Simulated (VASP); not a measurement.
Input of a VASP 6.6.1 run:

INCAR

```
SYSTEM = Mg2PbN2
ALGO = Normal
EDIFF = 1E-6
ENCUT = 600
GGA = PE
GGA_COMPAT = .FALSE.
ISIF = 2
ISMEAR = -1
LASPH = .TRUE.
LCHARG = .FALSE.
LREAL = .FALSE.
LWAVE = .FALSE.
NBANDS = 22
NELM = 120
PREC = Accurate
SIGMA = 0.05
```

The input KPOINTS:

```
k-points
0
G
  7 7 4
  0 0 0
```

File POSCAR:

```
Mg2PbN2
1.0
    3.6268635271      0.0000000000      0.0000000000
   -1.8134317635      3.1409559505      0.0000000000
    0.0000000000      0.0000000000      6.6315509200
Pb Mg N
1 2 2
Direct
    0.0000000000      0.0000000000      0.5000000000
    0.3333333333      0.6666666667      0.8612240000
    0.6666666667      0.3333333333      0.1387760000
    0.3333333333      0.6666666667      0.2025450000
    0.6666666667      0.3333333333      0.7974550000
```

Potentials or basis: VASP PAW PBE potentials, release 64 (Pb_d, Mg, N).

Launch:

```bash
$ cat potpaw_PBE.64/Pb_d/POTCAR potpaw_PBE.64/Mg/POTCAR potpaw_PBE.64/N/POTCAR > POTCAR
$ mpirun -np 1 vasp_std > vasp.out
```

(1) Predict the band gap on the k mesh.

(2) What does it give for the largest force?

(3) What does it give for the pressure?

## Answers

(1) 0.12 eV (least direct gap 0.26 eV).

(2) 0.038 eV/Å.

(3) -1.3 GPa.

Caveat: spin-orbit coupling is left out, which moves the levels of the heavy elements.

The PBE single point behind this (5 atoms in its input) took 72 s of wall time on one MPI rank of Intel Xeon (Emerald Rapids). The host was shared with other jobs, which can slow a run.
